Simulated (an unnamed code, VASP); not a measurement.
Mo: VASP beside the unnamed code

```
CELL_PARAMETERS angstrom
-1.57522 1.57522 1.57522
1.57522 -1.57522 1.57522
1.57522 1.57522 -1.57522
ATOMIC_POSITIONS crystal
Mo 0.00000 0.00000 0.00000
```

Alike in both runs: functional r2SCAN; k mesh 18 × 18 × 18; occupations gaussian, width 0.1 eV; no spin polarisation.

The unnamed code relaxed the structure, and its values are those at the end. VASP's run is a single point on that final structure, the one shown.

|  | VASP | unnamed code |
| --- | --- | --- |
| version | VASP 6.6.1 | unnamed code |
| potentials or method | VASP PAW PBE potentials, release 64 (Mo_sv) | scalar-relativistic, plane waves, PAW |
| plane-wave cutoff (eV) | 520 | 500 |
| valence electrons in the cell | 14 | 14 |

VASP gave:

- gap on the k mesh at the Fermi level (eV): none
- pressure (GPa): 1.1

Problem. Estimate the unnamed code's values.

Solution. gap on the k mesh at the Fermi level (eV): none; pressure (GPa): 0.0.

VASP's potentials were made for PBE, not for r2SCAN. A gap of «none» marks a metal or a gap that the smearing closes.

Time and hardware:

|  | VASP | unnamed code |
| --- | --- | --- |
| wall time | not given | 43 s |
| run on | 1 core | 1 thread |
| processor | Intel Xeon 8259CL | not recorded |
| launch command | `mpirun -np 1 vasp_std > vasp.out` | `dft run input.yaml --threads 1 --pin off --max-ram 1331MiB --backend cpu --events-out ev --progress --plain --runs-dir out` |

Each time is that of a single run on a shared host, so it is rough. The unnamed code's time covers its whole relaxation, of 5 steps. The unnamed code was a development build. These times show the scale of the cost.
